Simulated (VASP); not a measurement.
# MoS2 in VASP: further runs

MoS2 is run at these levels: PBE, r2SCAN; tasks: single point.

Program: VASP 6.6.1. These are calculated values, not measurements. Logs are shortened: lines on timing, memory, paths and dates and some standing lists are left out, and cuts for length are marked.

## 1. The cell of the first run

The cell holds a slab with vacuum, 6 atoms: a = 3.172 Å, b = 3.172 Å, c = 43.380 Å, α = 90.00°, β = 90.00°, γ = 120.00°.

## 2. Single point, PBE

File INCAR:

```
SYSTEM = MoS2
PREC     = Accurate       ! precision mode
ENCUT    = 520            ! plane-wave cutoff, eV
EDIFF    = 1E-6           ! SCF threshold, eV
ISMEAR   = 0              ! smearing method
SIGMA    = 0.01           ! smearing width, eV
LREAL    = .False.        ! projectors in reciprocal space
LASPH    = .True.         ! aspherical terms in the spheres
NELM     = 100            ! most SCF steps
ALGO     = Normal         ! electronic algorithm
ISIF     = 2              ! what is computed and relaxed
LWAVE    = .False.        ! write WAVECAR
LCHARG   = .False.        ! write CHGCAR
LDIPOL   = .True.       
IDIPOL   = 3            
DIPOL    = 0.5 0.5 0.323
GGA      = PE             ! functional
NBANDS   = 35             ! bands
```

File KPOINTS:

```
Automatic mesh
0
Gamma
  12 12 1
  0 0 0
```

File POSCAR:

```
MoS2
1.0
    3.1724071981      0.0000000000      0.0000000000
   -1.5862035991      2.7473852247      0.0000000000
    0.0000000000      0.0000000000     43.3800358432
Mo S
2 4
Direct
    0.3333333333      0.6666666667      0.2508844385
    0.6666666667      0.3333333333      0.3945737650
    0.6666666667      0.3333333333      0.2867569970
    0.6666666667      0.3333333333      0.2150308747
    0.3333333333      0.6666666667      0.4304273288
    0.3333333333      0.6666666667      0.3587012064
```

Potentials or basis: VASP PAW PBE potentials, release 64 (Mo_sv, S).

The run is started by

```bash
$ cat potpaw_PBE.64/Mo_sv/POTCAR potpaw_PBE.64/S/POTCAR > POTCAR
$ mpirun -np 1 vasp_std > vasp.out
```

OUTCAR:

```text
SYSTEM = MoS2
   PREC = Accurate
   ENCUT = 520
   EDIFF = 1E-6
   ISMEAR = 0
   LREAL = .False.
   LASPH = .True.
   NELM = 100
   ISIF = 2
   GGA = PE

 ion  position               nearest neighbor table
   1  0.333  0.667  0.251-   4 2.40   4 2.40   4 2.40   3 2.40   3 2.40   3 2.40
   2  0.667  0.333  0.395-   5 2.40   5 2.40   5 2.40   6 2.40   6 2.40   6 2.40
   3  0.667  0.333  0.287-   1 2.40   1 2.40   1 2.40
   4  0.667  0.333  0.215-   1 2.40   1 2.40   1 2.40
   5  0.333  0.667  0.430-   2 2.40   2 2.40   2 2.40
   6  0.333  0.667  0.359-   2 2.40   2 2.40   2 2.40

  LATTYP: Found a hexagonal cell.
 ALAT       =     3.1724071981
 C/A-ratio  =    13.6741701599

  Lattice vectors:

 A1 = (   3.1724071981,   0.0000000000,   0.0000000000)
 A2 = (  -1.5862035991,   2.7473852247,   0.0000000000)
 A3 = (   0.0000000000,   0.0000000000,  43.3800358432)

Analysis of symmetry for initial positions (statically):
=====================================================================
 Subroutine PRICEL returns:
 Original cell was already a primitive cell.

 Routine SETGRP: Setting up the symmetry group for a
 hexagonal supercell.

 Subroutine GETGRP returns: Found 12 space group operations
 (whereof  6 operations were pure point group operations)
 out of a pool of 24 trial point group operations.

The static configuration has the point symmetry C_3v.
 The point group associated with its full space group is D_3d.

Analysis of symmetry for dynamics (positions and initial velocities):
=====================================================================
 Subroutine PRICEL returns:
 Original cell was already a primitive cell.

 Routine SETGRP: Setting up the symmetry group for a
 hexagonal supercell.

 Subroutine GETGRP returns: Found 12 space group operations
 (whereof  6 operations were pure point group operations)
 out of a pool of 24 trial point group operations.

The dynamic configuration has the point symmetry C_3v.
 The point group associated with its full space group is D_3d.

 Subroutine INISYM returns: Found 12 space group operations
 (whereof  6 operations are pure point group operations),
 and found     1 'primitive' translations

----------------------------------------------------------------------------------------

                                     Primitive cell

  volume of cell :     378.0928

  direct lattice vectors                    reciprocal lattice vectors
     3.172407198  0.000000000  0.000000000     0.315218047  0.181991224  0.000000000
    -1.586203599  2.747385225  0.000000000     0.000000000  0.363982448  0.000000000
     0.000000000  0.000000000 43.380035843     0.000000000  0.000000000  0.023052079

  length of vectors
     3.172407198  3.172407198 43.380035843     0.363982448  0.363982448  0.023052079

  position of ions in fractional coordinates (direct lattice)
     0.333333333  0.666666667  0.250884439
     0.666666667  0.333333333  0.394573765
     0.666666667  0.333333333  0.286756997
     0.666666667  0.333333333  0.215030875
     0.333333333  0.666666667  0.430427329
     0.333333333  0.666666667  0.358701206

  ion indices of the primitive-cell ions
   primitive index   ion index
                 1           1
                 2           2
                 3           3
                 4           4
                 5           5
                 6           6

----------------------------------------------------------------------------------------

 KPOINTS: Automatic mesh

Automatic generation of k-mesh.
 Grid dimensions read from file:
 generate k-points for:   12   12    1

 Generating k-lattice:

  Cartesian coordinates                     Fractional coordinates (reciprocal lattice)
     0.026268171  0.015165935  0.000000000     0.083333333  0.000000000  0.000000000
     0.000000000  0.030331871  0.000000000     0.000000000  0.083333333  0.000000000
     0.000000000  0.000000000  0.023052079     0.000000000  0.000000000  1.000000000

  Length of vectors
     0.030331871  0.030331871  0.023052079

  Shift w.r.t. Gamma in fractional coordinates (k-lattice)
     0.000000000  0.000000000  0.000000000

 Subroutine IBZKPT returns following result:
 ===========================================

 Found     19 irreducible k-points:

 Following reciprocal coordinates:
            Coordinates               Weight
  0.000000  0.000000  0.000000      1.000000
  0.083333  0.000000  0.000000      6.000000
  0.166667  0.000000  0.000000      6.000000
  0.250000  0.000000  0.000000      6.000000
  0.333333  0.000000  0.000000      6.000000
  0.416667  0.000000  0.000000      6.000000
[... 11 lines left out ...]
  0.333333  0.250000  0.000000     12.000000
  0.333333  0.333333  0.000000      2.000000
   k-points           NKPTS =     19   k-points in BZ     NKDIM =     19   number of bands    NBANDS=     35
   number of dos      NEDOS =    301   number of ions     NIONS =      6
   total plane-waves  NPLWV = 186624
   dimension x,y,z NGX =    24 NGY =   24 NGZ =  324
   dimension x,y,z NGXF=    48 NGYF=   48 NGZF=  648
   ions per type =               2   4
   NGX,Y,Z   is equivalent  to a cutoff of  12.58, 12.58, 12.42 a.u.
   NGXF,Y,Z  is equivalent  to a cutoff of  25.15, 25.15, 24.83 a.u.
 SYSTEM =  MoS2
   PREC   = accura    normal or accurate (medium, high low for compatibility)
   ISTART =      0    job   : 0-new  1-cont  2-samecut
   ICHARG =      2    charge: 1-file 2-atom 10-const
   ISPIN  =      1    spin polarized calculation?
   LNONCOLLINEAR =      F non collinear calculations
   LSORBIT =      F    spin-orbit coupling
   LASPH  =      T    aspherical Exc in radial PAW
   ENCUT  =  520.0 eV  38.22 Ry    6.18 a.u.   5.90  5.90 80.66*2*pi/ulx,y,z
   NELM   =    100;   NELMIN=  2; NELMDL= -5     # of ELM steps
   EDIFF  = 0.1E-05   stopping-criterion for ELM
   LREAL  =      F    real-space projection
   EDIFFG = 0.1E-04   stopping-criterion for IOM
   NSW    =      0    number of steps for IOM
   IBRION =     -1    ionic relax: 0-MD 1-quasi-New 2-CG
   NFREE  =      0    steps in history (QN), initial steepest desc. (CG)
   ISIF   =      2    stress and relaxation
   ISYM   =      2    0-nonsym 1-usesym 2-fastsym
   POTIM  = 0.5000    time-step for ionic-motion
   TEBEG  =    0.0;   TEEND  =   0.0 temperature during run
   PSTRESS=    0.0 pullay stress
   NELECT =      52.0000    total number of electrons
   NUPDOWN=      -1.0000    fix difference up-down
   EMIN   =  10.00;   EMAX   =-10.00  energy-range for DOS
   EFERMI =   0.00;   METHOD = LEGACY
   ISMEAR =     0;   SIGMA  =   0.01  broadening in eV -4-tet -1-fermi 0-gaus
   EFERMI_NEDOS =   21; number of points for ismear=-14 and -15
   IALGO  =     38    algorithm
   IMIX   =      4    mixing-type and parameters
     AMIX     =   0.40;   BMIX     =  1.00
     AMIX_MAG =   1.60;   BMIX_MAG =  1.00
  volume/ion in A,a.u.               =      63.02       425.25
  Fermi-wavevector in a.u.,A,eV,Ry     =   0.845038  1.596891  9.715785  0.714090
  Thomas-Fermi vector in A             =   1.960163
   LORBIT       =      0    0 simple, 1 ext, 2 COOP (PROOUT), +10 PAW based schemes
   GGA     = PE    functional components
   LHFCALC =     F    Hartree Fock is set to
   AEXX    =    0.0000 exact exchange contribution
   IVDW    =     0    specifies the selected vdW correction
   LEPSILON=     F    determine dielectric tensor
   LRPA    =     F    only Hartree local field effects (RPA)
 non-spin polarized calculation
 Gauss-broadening in eV      SIGMA  =   0.01
  energy-cutoff  :      520.00
  volume of cell :      378.09
 maximum number of plane-waves:     10228
 NGX is ok and might be reduce to    24
   NGX = 11   NGY = 11   NGZ =161

 dipolmoment           0.000000      0.000000      0.000008 electrons x Angstroem

 number of electron      51.9999997 magnetization

 dipolmoment           0.000000      0.000000     -0.000001 electrons x Angstroem

 Free energy of the ion-electron system (eV)
  ---------------------------------------------------
  ext. energy  EPLUGINS =         0.00000000
  ---------------------------------------------------
  free energy    TOTEN  =       -43.66669587 eV

  energy without entropy =      -43.66669587  energy(sigma->0) =      -43.66669587

 E-fermi :  -1.6551     XC(G=0):  -3.3324

 val. band max:       -1.8719128632   @ k =   0.0000   0.0000   0.0000
 cond. band min:      -0.6192365468   @ k =   0.3333   0.3333   0.0000
 fundamental gap:      1.2526763164
 Fermi energy:        -1.6551045710

 k-point     1 :       0.0000    0.0000    0.0000
  band No.  band energies     occupation
      1     -63.1550      2.00000
      2     -63.1550      2.00000
      3     -37.3042      2.00000
      4     -37.3042      2.00000
      5     -37.0901      2.00000
      6     -37.0901      2.00000
[... 27 lines left out ...]
     34       0.7800      0.00000
     35       3.1763      0.00000

 k-point     2 :       0.0833    0.0000    0.0000
  band No.  band energies     occupation
      1     -63.1524      2.00000
      2     -63.1523      2.00000
      3     -37.2991      2.00000
      4     -37.2990      2.00000
      5     -37.1167      2.00000
      6     -37.1166      2.00000
[... 27 lines left out ...]
     34       0.6904      0.00000
     35       3.3443      0.00000

 k-point     3 :       0.1667    0.0000    0.0000
  band No.  band energies     occupation
      1     -63.1452      2.00000
      2     -63.1452      2.00000
      3     -37.2848      2.00000
      4     -37.2848      2.00000
      5     -37.1885      2.00000
      6     -37.1885      2.00000
[... 27 lines left out ...]
     34       1.1138      0.00000
     35       3.7546      0.00000

 k-point     4 :       0.2500    0.0000    0.0000
  band No.  band energies     occupation
      1     -63.1354      2.00000
      2     -63.1354      2.00000
      3     -37.2854      2.00000
      4     -37.2854      2.00000
      5     -37.2654      2.00000
      6     -37.2654      2.00000
[... 27 lines left out ...]
     34       1.5677      0.00000
     35       4.3543      0.00000

 k-point     5 :       0.3333    0.0000    0.0000
  band No.  band energies     occupation
      1     -63.1256      2.00000
      2     -63.1256      2.00000
      3     -37.3809      2.00000
      4     -37.3809      2.00000
      5     -37.2458      2.00000
      6     -37.2458      2.00000
[... 448 lines left out ...]
 k-point    17 :       0.2500    0.2500    0.0000
  band No.  band energies     occupation
      1     -63.1157      2.00000
      2     -63.1157      2.00000
      3     -37.4043      2.00000
      4     -37.4043      2.00000
      5     -37.2526      2.00000
      6     -37.2525      2.00000
[... 27 lines left out ...]
     34       2.5277      0.00000
     35       5.2821      0.00000

 k-point    18 :       0.3333    0.2500    0.0000
  band No.  band energies     occupation
      1     -63.1121      2.00000
      2     -63.1121      2.00000
      3     -37.4091      2.00000
      4     -37.4091      2.00000
      5     -37.2909      2.00000
      6     -37.2909      2.00000
[... 27 lines left out ...]
     34       2.5997      0.00000
     35       4.6645      0.00000

 k-point    19 :       0.3333    0.3333    0.0000
  band No.  band energies     occupation
      1     -63.1108      2.00000
      2     -63.1108      2.00000
      3     -37.3804      2.00000
      4     -37.3804      2.00000
      5     -37.3357      2.00000
      6     -37.3357      2.00000
[... 27 lines left out ...]
     34       2.6202      0.00000
     35       4.5912      0.00000

------------------------ aborting loop because EDIFF is reached ----------------------------------------

 vacuum level on the upper side and lower side of the slab       (xc-potential included)        -0.157        -0.153

  FORCE on cell =-STRESS in cart. coord.  units (eV):
  Direction    XX          YY          ZZ          XY          YZ          ZX
  --------------------------------------------------------------------------------------
  -------------------------------------------------------------------------------------
  Total        1.1663065      1.1663065      1.6432677     -0.0000000      0.0000000     -0.0000000
  in kB        4.9422521      4.9422521      6.9633866     -0.0000000      0.0000000     -0.0000000
  external PRESSURE =       5.6159636 kB  Pullay stress =       0.0000000 kB

 VOLUME and BASIS-vectors are now :
 -----------------------------------------------------------------------------
  energy-cutoff  :      520.00
  volume of cell :      378.09
      direct lattice vectors                 reciprocal lattice vectors
     3.172407198  0.000000000  0.000000000     0.315218047  0.181991224  0.000000000
    -1.586203599  2.747385225  0.000000000     0.000000000  0.363982448  0.000000000
     0.000000000  0.000000000 43.380035843     0.000000000  0.000000000  0.023052079

 POSITION                                       TOTAL-FORCE (eV/Angst)
 -----------------------------------------------------------------------------------
     -0.00000      1.83159     10.88338         0.000000     -0.000000     -0.019327
      1.58620      0.91580     17.11662        -0.000000      0.000000      0.019327
      1.58620      0.91580     12.43953        -0.000000     -0.000000      0.100994
      1.58620      0.91580      9.32805         0.000000     -0.000000     -0.201433
     -0.00000      1.83159     18.67195        -0.000000      0.000000      0.201433
     -0.00000      1.83159     15.56047         0.000000     -0.000000     -0.100994
 -----------------------------------------------------------------------------------
    total drift:                               -0.000000      0.000000     -0.000122

  FREE ENERGIE OF THE ION-ELECTRON SYSTEM (eV)
  ---------------------------------------------------
  free  energy   TOTEN  =       -43.6666958689 eV

  energy  without entropy=      -43.6666958689  energy(sigma->0) =      -43.66669587

 vacuum level on the upper side and lower side of the slab         3.491         3.492
```

Run time: 3.8 min. Hardware: 1 thread of Intel Xeon 6975P-C (Granite Rapids), shared host; peak memory 0.56 GiB.

What came out:

- Free energy: -43.6667 eV
- Largest force: 0.201 eV/Å
- Band gap on the k mesh: 1.25 eV, indirect (least direct gap 1.67 eV)

Forces in eV/Å, atoms in the order of the input:
```
Mo   0.000  0.000 -0.019
Mo   0.000  0.000  0.019
S    0.000  0.000  0.101
S    0.000  0.000 -0.201
S    0.000  0.000  0.201
S    0.000  0.000 -0.101
```

## 3. Single point, r2SCAN

POSCAR is that of step 2.

File INCAR.step1:

```
SYSTEM = MoS2
  PREC = Accurate
  ENCUT = 520
  ISMEAR = 0
  SIGMA = 0.01
  LREAL = .FALSE.
  LASPH = .TRUE.
  NELM = 100
  LDIPOL = .TRUE.
  IDIPOL = 3
  DIPOL = 0.5 0.5 0.323
  NBANDS = 35
  GGA = PE
  ALGO = Normal
  EDIFF = 1E-4
  LWAVE = .TRUE.
  LCHARG = .FALSE.
```

File INCAR.step2:

```
SYSTEM = MoS2
  PREC = Accurate
  ENCUT = 520
  EDIFF = 1E-6
  ISMEAR = 0
  SIGMA = 0.01
  LREAL = .FALSE.
  LASPH = .TRUE.
  NELM = 100
  ALGO = Normal
  ISIF = 2
  LWAVE = .FALSE.
  LCHARG = .TRUE.
  LDIPOL = .TRUE.
  IDIPOL = 3
  DIPOL = 0.5 0.5 0.323
  METAGGA = R2SCAN
  LMIXTAU = .TRUE.
  LELF = .TRUE.
  LVHAR = .TRUE.
  LVACPOTAV = .TRUE.
  NBANDS = 35
  ISTART = 1
```

File KPOINTS:

```
regular mesh
0
G
  12 12 1
  0 0 0
```

Potentials or basis: VASP PAW PBE potentials, release 64 (Mo_sv, S).

The run is started by

```bash
$ cat potpaw_PBE.64/Mo_sv/POTCAR potpaw_PBE.64/S/POTCAR > POTCAR
$ cp INCAR.step1 INCAR
$ mpirun -np 1 vasp_std > vasp.out
$ cp INCAR.step2 INCAR
$ mpirun -np 1 vasp_std > vasp.out
```

It took 13 min on 1 thread of Intel Xeon 6975P-C (Granite Rapids), shared host; peak memory 0.59 GiB.

The run converged. Its results:

| Property | Result |
| --- | --- |
| Free energy | -90.0307 eV |
| Largest force | 0.047 eV/Å |
| Band gap on the k mesh | 1.33 eV, indirect (least direct gap 1.78 eV) |
| Ionisation potential of the upper face | 5.67 eV |

Forces on the atoms (eV/Å):
```
Mo   0.000  0.000 -0.016
Mo   0.000  0.000  0.016
S    0.000  0.000 -0.047
S    0.000  0.000 -0.014
S    0.000  0.000  0.014
S    0.000  0.000  0.047
```

Levels at points of the mesh, in eV from the valence-band top:
```tsv
k point	band 22	band 23	band 24	band 25	band 26	band 27	band 28	band 29	band 30	band 31
(0.00, 0.00, 0.00)	-2.08	-2.08	-1.85	-0.62	0.00	2.50	2.50	2.51	2.51	2.72
(0.50, 0.00, 0.00)	-2.44	-1.59	-1.51	-1.15	-1.10	1.95	1.97	2.43	2.55	3.58
```

Caveat: the PAW data sets were made with another functional, which shifts forces and pressure a little.
